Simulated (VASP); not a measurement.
A run of VASP 6.6.1 is set up as follows.

The input POSCAR:

```
B16P16O
1.0
   -4.5480984000      4.5480984000     -4.5480984000
    4.5480984000      4.5480984000      4.5480984000
    4.5480984000     -4.5480984000     -4.5480984000
B P O
16 16 1
Direct
    0.0036458700     -0.0005599500      0.0013993000
   -0.0073513200      0.2380431700      0.7482582700
   -0.0048161500      0.4969669100      0.4940723400
    0.0041685400      0.7482990400      0.2530048000
    0.2462336500     -0.0017125800      0.7455573100
    0.2539514900      0.2492068200      0.5020038300
    0.2451535800      0.4919397000      0.2508557600
    0.2701966700      0.7480915700      0.0010498300
    0.5017586100      0.0058166500      0.5095266900
    0.5026975300      0.2595392000      0.2595747500
    0.4978481900      0.4921135900      0.0005929300
    0.4989366600      0.7480913200      0.7453914500
    0.7510857700      0.0028167300      0.2551657100
    0.7531145500      0.2476837400      0.0011662400
    0.7523277900      0.4975932100      0.7505778300
    0.7530913400      0.7484222600      0.5007517400
   -0.0018826300     -0.0053657800      0.7483879200
    0.0047657500      0.2516018600      0.5045170500
   -0.0017394400      0.4955188800      0.2486081200
    0.0067183800      0.7486140800      0.0019051800
    0.2508513500      0.0010044800      0.5019278300
    0.2505842600      0.2491360900      0.2537167100
    0.2346713500      0.4746939000     -0.0023829200
    0.2386564400      0.7469070300      0.7323926800
    0.5083134600      0.0248552800      0.2755081600
    0.5010405200      0.2440245500      0.0013581700
    0.5023489000      0.4956180200      0.7486617100
    0.5004620200      0.7483472100      0.4962541800
    0.7553601700      0.0011886300      0.0010246800
    0.7504433900      0.2483263100      0.7536874900
    0.7516631400      0.5021877700      0.5022369700
    0.7561281100      0.7479451900      0.2544620100
    0.4660386100      0.7556191000      0.0190291200
```

INCAR.step1

```
SYSTEM = B16P16O
  PREC = Accurate
  ENCUT = 580
  ISMEAR = -1
  SIGMA = 0.01
  LREAL = Auto
  LASPH = .TRUE.
  NELM = 120
  NELECT = 136.0
  NBANDS = 89
  GGA = PE
  ALGO = Normal
  EDIFF = 1E-5
  LWAVE = .TRUE.
  LCHARG = .FALSE.
  GGA_COMPAT = .FALSE.
```

The input INCAR.step2:

```
SYSTEM = B16P16O
  PREC = Accurate
  ENCUT = 580
  EDIFF = 1E-6
  ISMEAR = -1
  SIGMA = 0.01
  LREAL = Auto
  LASPH = .TRUE.
  NELM = 120
  ALGO = Normal
  ISIF = 2
  LWAVE = .FALSE.
  LCHARG = .FALSE.
  METAGGA = R2SCAN
  LMIXTAU = .TRUE.
  NELECT = 136.0
  NBANDS = 89
  ISTART = 1
  GGA_COMPAT = .FALSE.
```

File KPOINTS:

```
Automatic mesh
0
Gamma
  1 1 1
  0.25 0.25 0.25
```

Potentials or basis: VASP PAW PBE potentials, release 64 (B, P, O).

Run with:

```console
$ cat potpaw_PBE.64/B/POTCAR potpaw_PBE.64/P/POTCAR potpaw_PBE.64/O/POTCAR > POTCAR
$ cp INCAR.step1 INCAR
$ mpirun -np 1 vasp_std > vasp.out
$ cp INCAR.step2 INCAR
$ mpirun -np 1 vasp_std > vasp.out
```

(1) Estimate the largest force.

Answers

(1) 0.182 eV/Å.

Caveat: the k points lie up to 0.98 Å⁻¹ apart, too coarse for converged energies, forces and pressures; the cell carries a net charge on a neutralising background, which shifts energy and pressure; the PAW data sets were made with another functional, which shifts forces and pressure a little.

Run time: the r2SCAN single point behind this (33 atoms in its input) took 12 min (wall time) on one MPI rank of Intel Xeon (Emerald Rapids). The host was shared with other jobs, which can slow a run.
